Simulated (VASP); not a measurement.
Input of a VASP 6.6.1 run:

File INCAR:

```
SYSTEM = Al
ALGO     = Fast           ! electronic algorithm
EDIFF    = 1E-7           ! SCF threshold, eV
ENCUT    = 520            ! plane-wave cutoff, eV
GGA      = PS             ! functional
ISIF     = 2              ! what is computed and relaxed
ISMEAR   = 0              ! smearing method
IVDW     = 12             ! dispersion correction
LASPH    = .True.         ! aspherical terms in the spheres
LCHARG   = .True.         ! write CHGCAR
LELF     = .True.         ! ELF
LREAL    = .False.        ! projectors in reciprocal space
LVHAR    = .True.       
LWAVE    = .False.        ! write WAVECAR
NBANDS   = 22             ! bands
NELM     = 60             ! most SCF steps
PREC     = Accurate       ! precision mode
SIGMA    = 0.15           ! smearing width, eV
```

The input KPOINTS:

```
k-points
0
Gamma
  14 14 14
  0 0 0
```

Contents of POSCAR:

```
Al
1.0
   -3.9625552280      3.9625552280      0.0000000000
   -3.9625552280      0.0000000000      3.9625552280
    0.0000000000      3.9625552280      3.9625552280
Al
8
Direct
    0.0210344071     -0.0210344071      0.0210344071
    0.5000000000      0.0000000000      0.0000000000
    0.0000000000      0.5000000000      0.0000000000
    0.0000000000      0.0000000000      0.5000000000
    0.5000000000      0.5000000000      0.0000000000
    0.5000000000      0.0000000000      0.5000000000
    0.0000000000      0.5000000000      0.5000000000
    0.5000000000      0.5000000000      0.5000000000
```

Potentials or basis: VASP PAW PBE potentials, release 64 (Al).

Launch:

```bash
$ cat potpaw_PBE.64/Al/POTCAR > POTCAR
$ mpirun -np 1 vasp_std > vasp.out
```

(1) Predict the pressure.

(2) What does it give for the largest force?

(3) What does it give for the band gap on the k mesh?

(4) What does it give for the dispersion energy per atom?

Results:

(1) 0.4 GPa.

(2) 0.947 eV/Å.

(3) zero (bands 12 and 13 overlap by 2.84 eV).

(4) -0.337 eV.

Caveat: the cell differs from its parent crystal (atom 1 (Al) moved +0.167 Å along Cartesian [0 1 0]); the PAW data sets were made with another functional, which shifts forces and pressure a little.

The PBEsol+D3(BJ) single point behind this (8 atoms in its input) took 21 min (wall time) on one MPI rank of Intel Xeon 8259CL. The host was shared with other jobs.
